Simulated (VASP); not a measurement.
# ZnS (Cm) in VASP: notebook, part 2 of 2

VASP 6.6.1.

## (3) Single point, r2SCAN (the part above a cut slid along it)

Contents of POSCAR:

```
ZnS
1.0
   -3.8067217473      0.0000000000      0.0000000000
   -1.9033608736     -3.2967177383      0.0000000000
   -0.4756498823     -0.2746165876     12.4914703042
Zn S
4 4
Direct
    0.2578265452      0.2578265452      0.9064440355
    0.2994765452      0.2994765452      0.4064440355
    0.6536348785      0.6536348785      0.1564440355
    0.6119848785      0.6119848785      0.6564440355
    0.3255401215      0.3255401215      0.0935559645
    0.2838901215      0.2838901215      0.5935559645
    0.6380484548      0.6380484548      0.3435559645
    0.5963984548      0.5963984548      0.8435559645
```

Contents of INCAR.step1:

```
PREC = Accurate
ENCUT = 520
ISMEAR = 0
SIGMA = 0.05
LREAL = False
LASPH = True
NELM = 60
NBANDS = 46
GGA = PE
ALGO = Normal
EDIFF = 1E-4
LWAVE = True
LCHARG = False
```

Contents of INCAR.step2:

```
PREC = Accurate
ENCUT = 520
EDIFF = 1E-6
ISMEAR = 0
SIGMA = 0.05
LREAL = False
LASPH = True
NELM = 60
ALGO = Normal
ISIF = 2
LWAVE = False
LCHARG = True
METAGGA = R2SCAN
LMIXTAU = True
LELF = True
LVHAR = True
NBANDS = 46
ISTART = 1
```

Contents of KPOINTS:

```
Automatic mesh
0
Gamma
  7 7 2
```

Potentials or basis: VASP PAW PBE potentials, release 64 (Zn, S).

Command:

```bash
cat potpaw_PBE.64/Zn/POTCAR potpaw_PBE.64/S/POTCAR > POTCAR
cp INCAR.step1 INCAR
mpirun -np 1 vasp_std > vasp.out
cp INCAR.step2 INCAR
mpirun -np 1 vasp_std > vasp.out
```

OUTCAR:

```text
PREC = Accurate
   ENCUT = 520
   EDIFF = 1E-6
   ISMEAR = 0
   LREAL = False
   LASPH = True
   NELM = 60
   ISIF = 2
   METAGGA = R2SCAN
   ISTART = 1

 ion  position               nearest neighbor table
   1  0.258  0.258  0.906-   8 2.33   8 2.33   8 2.33   5 2.40
   2  0.299  0.299  0.406-   7 2.33   7 2.33   7 2.33   6 2.34
   3  0.654  0.654  0.156-   5 2.33   5 2.33   5 2.33   7 2.34
   4  0.612  0.612  0.656-   6 2.33   6 2.33   6 2.33   8 2.34
   5  0.326  0.326  0.094-   3 2.33   3 2.33   3 2.33   1 2.40
   6  0.284  0.284  0.594-   4 2.33   4 2.33   4 2.33   2 2.34
   7  0.638  0.638  0.344-   2 2.33   2 2.33   2 2.33   3 2.34
   8  0.596  0.596  0.844-   1 2.33   1 2.33   1 2.33   4 2.34

  LATTYP: Found a base centered monoclinic cell.
 ALAT       =     6.5934354766
 B/A-ratio  =     0.5773502692
 C/A-ratio  =     1.8963617739
 COS(beta)  =    -0.0439262176

  Lattice vectors:

 A1 = (   3.8067217473,   0.0000000000,   0.0000000000)
 A2 = (   1.9033608736,   3.2967177383,   0.0000000000)
 A3 = (  -0.4756498823,  -0.2746165876,  12.4914703042)

Analysis of symmetry for initial positions (statically):
=====================================================================
 Subroutine PRICEL returns:
 Original cell was already a primitive cell.

 Routine SETGRP: Setting up the symmetry group for a
 base centered monoclinic supercell.

 Subroutine GETGRP returns: Found  2 space group operations
 (whereof  2 operations were pure point group operations)
 out of a pool of  4 trial point group operations.

The static configuration has the point symmetry C_1h.

Analysis of symmetry for dynamics (positions and initial velocities):
=====================================================================
[... 137 lines left out ...]
   ISMEAR =     0;   SIGMA  =   0.05  broadening in eV -4-tet -1-fermi 0-gaus
   EFERMI_NEDOS =   21; number of points for ismear=-14 and -15
   IALGO  =     38    algorithm
   IMIX   =      4    mixing-type and parameters
     AMIX     =   0.40;   BMIX     =  1.00
     AMIX_MAG =   1.60;   BMIX_MAG =  1.00
  volume/ion in A,a.u.               =      19.60       132.24
  Fermi-wavevector in a.u.,A,eV,Ry     =   1.263097  2.386908 21.706940  1.595415
  Thomas-Fermi vector in A             =   2.396472
   LORBIT       =      0    0 simple, 1 ext, 2 COOP (PROOUT), +10 PAW based schemes
   METAGGA = R2SCAN    functional components
   LHFCALC =     F    Hartree Fock is set to
   AEXX    =    0.0000 exact exchange contribution
   IVDW    =     0    specifies the selected vdW correction
   LEPSILON=     F    determine dielectric tensor
   LRPA    =     F    only Hartree local field effects (RPA)
 non-spin polarized calculation
 Gauss-broadening in eV      SIGMA  =   0.05
  energy-cutoff  :      520.00
  volume of cell :      156.76
 maximum number of plane-waves:      4242
   NGX = 15   NGY = 15   NGZ = 47

 number of electron      71.9999950 magnetization

 Free energy of the ion-electron system (eV)
  ---------------------------------------------------
  ext. energy  EPLUGINS =         0.00000000
  ---------------------------------------------------
  free energy    TOTEN  =       -75.33713280 eV

  energy without entropy =      -75.33713280  energy(sigma->0) =      -75.33713280

 E-fermi :   2.2522     XC(G=0): -10.3155

 val. band max:        1.9870998324   @ k =   0.0000   0.0000   0.0000
 cond. band min:       4.6449265669   @ k =   0.0000   0.0000   0.0000
 fundamental gap:      2.6578267345
 Fermi energy:         2.2522273204

 k-point     1 :       0.0000    0.0000    0.0000
  band No.  band energies     occupation
      1     -11.8280      2.00000
      2     -11.4065      2.00000
      3     -11.3546      2.00000
      4     -10.8496      2.00000
      5      -4.6446      2.00000
      6      -4.6399      2.00000
[... 1165 lines left out ...]
     45       9.0869      0.00000
     46       9.2985      0.00000

 [... further k-points ...]
[... 5 lines left out ...]
  --------------------------------------------------------------------------------------
  -------------------------------------------------------------------------------------
  Total       -0.0284247     -0.3002911     -0.2302902      0.2354432      0.6634204      1.1491013
  in kB       -0.2905088     -3.0690684     -2.3536373      2.4063033      6.7803633     11.7441732
  external PRESSURE =      -1.9044048 kB  Pullay stress =       0.0000000 kB

 VOLUME and BASIS-vectors are now :
 -----------------------------------------------------------------------------
  energy-cutoff  :      520.00
  volume of cell :      156.76
      direct lattice vectors                 reciprocal lattice vectors
    -3.806721747  0.000000000  0.000000000    -0.262693222  0.151666002 -0.006668550
    -1.903360874 -3.296717738  0.000000000     0.000000000 -0.303332005 -0.006668550
    -0.475649882 -0.274616588 12.491470304     0.000000000  0.000000000  0.080054627

 POSITION                                       TOTAL-FORCE (eV/Angst)
 -----------------------------------------------------------------------------------
     -1.90336     -1.09891     11.32282        -0.173990     -0.100453      0.175695
     -1.90336     -1.09891      5.07708         0.013109      0.007568     -0.036420
     -3.80672     -2.19781      1.95422        -0.047091     -0.027188      0.009268
     -3.80672     -2.19781      8.19995        -0.031945     -0.018444     -0.041329
     -1.90336     -1.09891      1.16865         0.388326      0.224200     -0.187848
     -1.90336     -1.09891      7.41439        -0.003564     -0.002058      0.030546
     -3.80672     -2.19781      4.29152         0.029621      0.017102      0.039998
     -3.80672     -2.19781     10.53725        -0.174465     -0.100727      0.010090
 -----------------------------------------------------------------------------------
    total drift:                               -0.012035     -0.006949     -0.033660

  FREE ENERGIE OF THE ION-ELECTRON SYSTEM (eV)
  ---------------------------------------------------
  free  energy   TOTEN  =       -75.3371328013 eV

  energy  without entropy=      -75.3371328013  energy(sigma->0) =      -75.33713280
```

OSZICAR.step1:

```text
N       E                     dE             d eps       ncg     rms          rms(c)
DAV:   1     0.595052577562E+03    0.59505E+03   -0.33224E+04  2944   0.189E+03
DAV:   2     0.522350478948E+02   -0.54282E+03   -0.52210E+03  2944   0.440E+02
DAV:   3    -0.250874028650E+02   -0.77322E+02   -0.76227E+02  3212   0.153E+02
DAV:   4    -0.289227033339E+02   -0.38353E+01   -0.38176E+01  3622   0.340E+01
DAV:   5    -0.289824368285E+02   -0.59733E-01   -0.59701E-01  3500   0.433E+00    0.140E+01
DAV:   6    -0.272161075441E+02    0.17663E+01   -0.35913E+00  4538   0.418E+01    0.108E+01
DAV:   7    -0.273325211086E+02   -0.11641E+00   -0.47189E+00  3302   0.857E+00    0.404E+00
DAV:   8    -0.272541147012E+02    0.78406E-01   -0.29874E-01  3756   0.489E+00    0.130E+00
DAV:   9    -0.272516910946E+02    0.24236E-02   -0.87806E-02  3802   0.289E+00    0.404E-01
DAV:  10    -0.272518990931E+02   -0.20800E-03   -0.47430E-03  3536   0.103E+00    0.228E-01
DAV:  11    -0.272522464344E+02   -0.34734E-03   -0.86387E-04  3530   0.475E-01    0.895E-02
DAV:  12    -0.272523996585E+02   -0.15322E-03   -0.37255E-04  2860   0.300E-01    0.444E-02
DAV:  13    -0.272523989973E+02    0.66127E-06   -0.50971E-05  1946   0.857E-02
   1 F= -.27252399E+02 E0= -.27252399E+02  d E =-.333236E-11
```

It took 7.8 min on 1 thread of Intel Xeon 6975P-C (Granite Rapids), shared host; peak memory 0.38 GiB.

What came out:

```yaml
Free_energy: -75.3371 eV
Pressure: -0.2 GPa
Largest_force: 0.486 eV/Å
Band_gap_on_the_k_mesh: 2.66 eV
```

Forces in eV/Å, atoms in the order of the input:
```
Zn  -0.174 -0.100  0.176
Zn   0.013  0.008 -0.036
Zn  -0.047 -0.027  0.009
Zn  -0.032 -0.018 -0.041
S    0.388  0.224 -0.188
S   -0.004 -0.002  0.031
S    0.030  0.017  0.040
S   -0.174 -0.101  0.010
```

Levels at points of the mesh, in eV from the valence-band top:
```tsv
k point	band 34	band 35	band 36	band 37	band 38	band 39
(0.00, 0.00, 0.00)	-0.19	-0.09	0.00	2.66	3.58	3.98
(0.00, 0.00, 0.50)	-0.25	-0.19	-0.18	3.44	3.60	3.70
```

Caveat: the cell differs from its parent crystal (the part above a cut slid along it); the PAW data sets were made with another functional, which shifts forces and pressure a little.
